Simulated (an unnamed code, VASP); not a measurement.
## HfRu5 in VASP and in the unnamed code

```
CELL_PARAMETERS angstrom
0.00000 3.59655 3.59655
3.59655 0.00000 3.59655
3.59655 3.59655 0.00000
ATOMIC_POSITIONS crystal
Hf 0.00000 0.00000 0.00000
Ru 0.37526 0.87423 0.37526
Ru 0.37526 0.37526 0.37526
Ru 0.87423 0.37526 0.37526
Ru 0.37526 0.37526 0.87423
Ru 0.75000 0.75000 0.75000
```

Alike in both runs: task single point; functional PBE; k mesh 4 × 4 × 4; occupations gaussian, width 0.1 eV; collinear spin.

|  | VASP | unnamed code |
| --- | --- | --- |
| version | VASP 6.6.1 | unnamed code |
| potentials or method | VASP PAW PBE potentials, release 64 (Hf_pv, Ru_pv) | scalar-relativistic, plane waves, PAW |
| plane-wave cutoff (eV) | 520 | 420 |
| valence electrons in the cell | 80 | 106 |

|  | VASP | unnamed code | unnamed code less VASP |
| --- | --- | --- | --- |
| gap on the k mesh at the Fermi level (eV) | none | none | - |
| pressure (GPa) | -0.5 | 0.0 | +0.41 |
| rms of the force components (eV/Å) | 0.005 | 0.001 | -0.0043 |
| net moment per atom (μB) | 0.00 | 0.00 | 0.000 |

Atom by atom the forces differ by 0.006 eV/Å (rms over components). A gap of «none» marks a metal or a gap that the smearing closes. VASP's potentials hold 80 valence electrons a cell and the unnamed code's 106, so a difference there can come from the potentials and not from the codes. The unnamed code's warnings: seeded moment not kept.

The k mesh is coarse, so the values compare programs but aren't converged. Spin-orbit coupling is off throughout.

Cost of the runs:

|  | VASP | unnamed code |
| --- | --- | --- |
| wall time | not given | 6 s |
| run on | 1 core | 1 thread |
| processor | Intel Xeon 8259CL | AMD EPYC 9R45 (Zen 5) |
| launch command | `mpirun -np 1 vasp_std > vasp.out` | `dft run input.yaml --threads 1 --pin off --max-ram 2560MiB --backend cpu --events-out ev --progress --plain --runs-dir out` |

Each time is that of a single run on a shared host, so it is rough. A run may also have computed things that aren't shown. The unnamed code was a development build. These times show the scale of the cost.
